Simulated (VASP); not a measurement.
Write the native input for VASP 6.6.1 that does the following.

| Quantity | Value |
| --- | --- |
| Task | single point |
| Functional | PBEsol |
| Potentials or basis | VASP PAW PBE potentials, release 64 (Rh_pv) |
| Cutoff | 520 eV |
| k mesh | 11 × 11 × 6 |
| Occupations | fermi-dirac, width 0.05 eV |
| Spin | no spin polarisation |
| Dipole correction | no |
| Further INCAR settings | ALGO = Normal; EDIFF = 1e-07; NBANDS = 22 |

The structure of Rh lies in POSCAR:

```
Rh
1.0
    2.6859645619      0.0000000000      0.0000000000
   -1.3429822810      2.3261135443      0.0000000000
    0.0000000000      0.0000000000      4.3394182923
Rh
2
Direct
    0.3333333333      0.6666666667      0.2500000000
    0.6666666667      0.3333333333      0.7500000000
```

This isn't the form of Rh at room conditions, which is fcc.

These files were run (other wordings do the same):

INCAR

```
  PREC = Accurate
  ENCUT = 520
  EDIFF = 1E-7
  ISMEAR = -1
  SIGMA = 0.05
  LREAL = False
  LASPH = True
  NELM = 80
  ALGO = Normal
  ISIF = 2
  LWAVE = False
  LCHARG = True
  GGA = PS
  LELF = True
  LVHAR = True
  NBANDS = 22
```

KPOINTS

```
Automatic mesh
0
Gamma
  11 11 6
```

Potentials or basis: VASP PAW PBE potentials, release 64 (Rh_pv).

Launch:

```sh
$ cat potpaw_PBE.64/Rh_pv/POTCAR > POTCAR
$ mpirun -np 1 vasp_std > vasp.out
```

Results of the run:

The pressure is -0.1 GPa. The band gap on the k mesh is zero (bands 15 and 16 overlap by 2.44 eV).

Caveat: the PAW data sets were made with another functional, which shifts forces and pressure a little.

Run time: 18 s on 1 thread of Intel(R) Xeon(R) Platinum 8559C (Emerald Rapids), on a shared host, peak memory 0.15 GiB.
